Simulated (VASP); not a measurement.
# TiN (Fm-3m) in VASP: elastic constants with PBE

Aim: the elastic constants of TiN with PBE.

Program: VASP 6.6.1. These are calculated values, not measurements. Logs are shortened: lines on timing, memory, paths and dates and some standing lists are left out, and cuts for length are marked.

### 1 The cell of the first run

It takes space group Fm-3m (No. 225, cubic). The conventional cell has a = 4.249 Å, b = 4.249 Å, c = 4.249 Å, α = 90.00°, β = 90.00°, γ = 90.00°. Within 2.8 Å of Ti (site symmetry m-3m) lie 6 N at 2.12 Å. N (site symmetry m-3m) has 6 Ti at 2.12 Å within 2.8 Å.

### 2 Elastic constants, PBE

File INCAR:

```
SYSTEM = TiN
ALGO = Normal
EDIFF = 1E-8
ENCUT = 600
GGA = PE
IBRION = 6
ISIF = 3
ISMEAR = -1
LASPH = .TRUE.
LCHARG = .FALSE.
LREAL = .FALSE.
LWAVE = .FALSE.
NBANDS = 16
NELM = 100
NFREE = 2
NSW = 1
POTIM = 0.015
PREC = Accurate
SIGMA = 0.15
```

File KPOINTS:

```
k-points
0
G
  18 18 18
  0 0 0
```

File POSCAR:

```
TiN
1.0
    0.0000000000      2.1242732344      2.1242732344
    2.1242732344      0.0000000000      2.1242732344
    2.1242732344      2.1242732344      0.0000000000
Ti N
1 1
Direct
    0.0000000000      0.0000000000      0.0000000000
    0.5000000000      0.5000000000      0.5000000000
```

Potentials or basis: VASP PAW PBE potentials, release 64 (Ti_sv, N).

Command:

```bash
$ cat potpaw_PBE.64/Ti_sv/POTCAR potpaw_PBE.64/N/POTCAR > POTCAR
$ mpirun -np 1 vasp_std > vasp.out
```

OUTCAR:

```text
SYSTEM = TiN
   EDIFF = 1E-8
   ENCUT = 600
   GGA = PE
   IBRION = 6
   ISIF = 3
   ISMEAR = -1
   LASPH = .TRUE.
   LREAL = .FALSE.
   NELM = 100
   NFREE = 2
   NSW = 1
   POTIM = 0.015
   PREC = Accurate

 ion  position               nearest neighbor table
   1  0.000  0.000  0.000-   2 2.12   2 2.12   2 2.12   2 2.12   2 2.12   2 2.12
   2  0.500  0.500  0.500-   1 2.12   1 2.12   1 2.12   1 2.12   1 2.12   1 2.12

  LATTYP: Found a face centered cubic cell.
 ALAT       =     4.2485464688

  Lattice vectors:

 A1 = (   0.0000000000,   2.1242732344,   2.1242732344)
 A2 = (   2.1242732344,   0.0000000000,   2.1242732344)
 A3 = (   2.1242732344,   2.1242732344,   0.0000000000)

Analysis of symmetry for initial positions (statically):
=====================================================================
 Subroutine PRICEL returns:
 Original cell was already a primitive cell.

 Routine SETGRP: Setting up the symmetry group for a
 face centered cubic supercell.

 Subroutine GETGRP returns: Found 48 space group operations
 (whereof 48 operations were pure point group operations)
 out of a pool of 48 trial point group operations.

The static configuration has the point symmetry O_h .

Analysis of symmetry for dynamics (positions and initial velocities):
=====================================================================
 Subroutine PRICEL returns:
 Original cell was already a primitive cell.

 Routine SETGRP: Setting up the symmetry group for a
 face centered cubic supercell.

 Subroutine GETGRP returns: Found 48 space group operations
 (whereof 48 operations were pure point group operations)
 out of a pool of 48 trial point group operations.

The dynamic configuration has the point symmetry O_h .

 Subroutine INISYM returns: Found 48 space group operations
 (whereof 48 operations are pure point group operations),
 and found     1 'primitive' translations

----------------------------------------------------------------------------------------

                                     Primitive cell

  volume of cell :      19.1717

  direct lattice vectors                    reciprocal lattice vectors
     0.000000000  2.124273234  2.124273234    -0.235374617  0.235374617  0.235374617
     2.124273234  0.000000000  2.124273234     0.235374617 -0.235374617  0.235374617
     2.124273234  2.124273234  0.000000000     0.235374617  0.235374617 -0.235374617

  length of vectors
     3.004176018  3.004176018  3.004176018     0.407680796  0.407680796  0.407680796

  position of ions in fractional coordinates (direct lattice)
     0.000000000  0.000000000  0.000000000
     0.500000000  0.500000000  0.500000000

  ion indices of the primitive-cell ions
   primitive index   ion index
                 1           1
                 2           2

----------------------------------------------------------------------------------------

 KPOINTS: k-points

Automatic generation of k-mesh.
 Grid dimensions read from file:
 generate k-points for:   18   18   18

 Generating k-lattice:

[... 101 lines left out ...]
 number of electron      17.0000002 magnetization

 Free energy of the ion-electron system (eV)
  ---------------------------------------------------
  ext. energy  EPLUGINS =         0.00000000
  ---------------------------------------------------
  free energy    TOTEN  =       -19.66990927 eV

  energy without entropy =      -19.60601078  energy(sigma->0) =      -19.63796002

------------------------ aborting loop because EDIFF is reached ----------------------------------------

  FORCE on cell =-STRESS in cart. coord.  units (eV):
  Direction    XX          YY          ZZ          XY          YZ          ZX
  --------------------------------------------------------------------------------------
  -------------------------------------------------------------------------------------
  Total        0.0456975      0.0456975      0.0456975      0.0000000      0.0000000     -0.0000000
  in kB        3.8189313      3.8189313      3.8189313      0.0000000      0.0000000     -0.0000000
  external PRESSURE =       3.8189313 kB  Pullay stress =       0.0000000 kB
[... 89 lines left out ...]
  FREE ENERGIE OF THE ION-ELECTRON SYSTEM (eV)
  ---------------------------------------------------
  free  energy   TOTEN  =       -19.6609842675 eV

  energy  without entropy=      -19.5984487282  energy(sigma->0) =      -19.62971650

[... ionic steps 4 to 14 ...]

--------------------------------------- Ionic step       15  -------------------------------------------

 number of electron      17.0000000 magnetization

------------------------ aborting loop because EDIFF is reached ----------------------------------------
[... 67 lines left out ...]
--------------------------------------- Ionic step       17  -------------------------------------------

 number of electron      17.0000003 magnetization

 Free energy of the ion-electron system (eV)
  ---------------------------------------------------
  ext. energy  EPLUGINS =         0.00000000
  ---------------------------------------------------
  free energy    TOTEN  =       -19.66877864 eV

  energy without entropy =      -19.60484745  energy(sigma->0) =      -19.63681304

 E-fermi :  11.3708     XC(G=0): -12.9924

 val. band max:       11.3584606850   @ k =   0.0000  -0.1667   0.1111
 cond. band min:      11.3919959728   @ k =   0.1111   0.0556   0.0000
 fundamental gap:      0.0335352877
 Fermi energy:        11.3708267377

 k-point     1 :       0.0000    0.0000    0.0000
  band No.  band energies     occupation
      1     -46.4868      2.00000
      2     -22.4710      2.00000
      3     -22.4707      2.00000
      4     -22.4707      2.00000
      5      -5.6880      2.00000
      6       9.3402      2.00000
[... 433 lines left out ...]
      3     -22.5180      2.00000
      4     -22.4889      2.00000
      5      -4.6585      2.00000
      6       5.9334      2.00000
[... 8 lines left out ...]
     15      24.2862      0.00000
     16      28.3889      0.00000

 [... further k-points ...]

------------------------ aborting loop because EDIFF is reached ----------------------------------------

  FORCE on cell =-STRESS in cart. coord.  units (eV):
  Direction    XX          YY          ZZ          XY          YZ          ZX
  --------------------------------------------------------------------------------------
  -------------------------------------------------------------------------------------
  Total        0.0574073      0.0464766      0.0464766     -0.0000000      0.0000000      0.0000000
  in kB        4.7975199      3.8840417      3.8840417     -0.0000000      0.0000000      0.0000000
  external PRESSURE =       4.1885344 kB  Pullay stress =       0.0000000 kB
[... 17 lines left out ...]
  FREE ENERGIE OF THE ION-ELECTRON SYSTEM (eV)
  ---------------------------------------------------
  free  energy   TOTEN  =       -19.6687786375 eV

  energy  without entropy=      -19.6048474497  energy(sigma->0) =      -19.63681304

 INTERNAL STRAIN TENSORS FROM STRAINED CELLS
 ============================================

 INTERNAL STRAIN TENSOR FOR ION    1 for displacements in x,y,z  (eV/Angst):
          X           Y           Z          XY          YZ          ZX
  --------------------------------------------------------------------------------
  x    -0.00000     0.00000    -0.00000     0.00000    -0.00000     0.00000
  y    -0.00000     0.00000     0.00000     0.00000    -0.00000     0.00000
  z     0.00000     0.00000    -0.00000    -0.00000    -0.00000    -0.00000

 INTERNAL STRAIN TENSORS FROM DISPLACED ATOMS
 ============================================

 INTERNAL STRAIN TENSOR FOR ION    1 for displacements in x,y,z  (eV/Angst):
          X           Y           Z          XY          YZ          ZX
  --------------------------------------------------------------------------------
  x     0.00000     0.00000     0.00000     0.00000     0.00000     0.00000
  y     0.00000     0.00000     0.00000     0.00000     0.00000     0.00000
  z     0.00000     0.00000     0.00000     0.00000     0.00000     0.00000

 INTERNAL STRAIN TENSOR FOR ION    2 for displacements in x,y,z  (eV/Angst):
          X           Y           Z          XY          YZ          ZX
  --------------------------------------------------------------------------------
  x     0.00000     0.00000     0.00000     0.00000     0.00000     0.00000
  y     0.00000     0.00000     0.00000     0.00000     0.00000     0.00000
  z     0.00000     0.00000     0.00000     0.00000     0.00000     0.00000

 Eigenvectors and eigenvalues of the dynamical matrix
 ----------------------------------------------------

   1 f  =   15.063414 THz    94.646222 2PiTHz  502.461411 cm-1    62.297247 meV
             X         Y         Z           dx          dy          dz
      0.000000  0.000000  0.000000     0.000000    0.000000   -0.475867
      2.124273  2.124273  2.124273     0.000000    0.000000    0.879517
[... 21 lines left out ...]
   6 f/i=    0.003464 THz     0.021766 2PiTHz    0.115552 cm-1     0.014327 meV
             X         Y         Z           dx          dy          dz
      0.000000  0.000000  0.000000    -0.871872   -0.115174    0.011178
      2.124273  2.124273  2.124273    -0.471730   -0.062315    0.006048

--------------------------------------------------------------------------------------------------------

 ELASTIC MODULI CONTR FROM IONIC RELAXATION (kBar)
 Direction    XX          YY          ZZ          XY          YZ          ZX
 --------------------------------------------------------------------------------
 XX           0.0000      0.0000      0.0000      0.0000      0.0000      0.0000
 YY           0.0000      0.0000      0.0000      0.0000      0.0000      0.0000
 ZZ           0.0000      0.0000      0.0000      0.0000      0.0000      0.0000
 XY           0.0000      0.0000      0.0000      0.0000      0.0000      0.0000
 YZ           0.0000      0.0000      0.0000      0.0000      0.0000      0.0000
 ZX           0.0000      0.0000      0.0000      0.0000      0.0000      0.0000
 --------------------------------------------------------------------------------

 TOTAL ELASTIC MODULI (kBar)
 Direction    XX          YY          ZZ          XY          YZ          ZX
 --------------------------------------------------------------------------------
 XX        5777.6994   1244.8508   1244.8508     -0.0000     -0.0000     -0.0000
 YY        1244.8508   5777.6994   1244.8508     -0.0000      0.0000      0.0000
 ZZ        1244.8508   1244.8508   5777.6994     -0.0000     -0.0000     -0.0000
 XY          -0.0000     -0.0000     -0.0000   1633.7790      0.0000      0.0000
 YZ          -0.0000      0.0000     -0.0000      0.0000   1633.7790      0.0000
 ZX          -0.0000      0.0000     -0.0000      0.0000      0.0000   1633.7790
 --------------------------------------------------------------------------------
```

It took 63 min on 1 thread of AMD EPYC 7R13 (Zen 3), shared host; peak memory 0.9 GiB.

What came out:

```yaml
Elastic_constants_C11_C12_C44: 578, 124, 163 GPa
Voigt_bulk_modulus: 276 GPa
Highest_phonon_frequency_at_Γ: 502 cm⁻¹
```

Phonon frequencies in cm⁻¹ (negative: imaginary):
| q point | frequencies |
| --- | --- |
| (0.000, 0.000, 0.000) | 0 0 0 502 502 502 |

Elastic tensor in Voigt notation (GPa, in the Cartesian axes of the cell as first typed):
```
578 124 124   0   0   0
124 578 124   0   0   0
124 124 578   0   0   0
  0   0   0 163   0   0
  0   0   0   0 163   0
  0   0   0   0   0 163
```

Clamped-ion elastic tensor (GPa):
```
578 124 124   0   0   0
124 578 124   0   0   0
124 124 578   0   0   0
  0   0   0 163   0   0
  0   0   0   0 163   0
  0   0   0   0   0 163
```
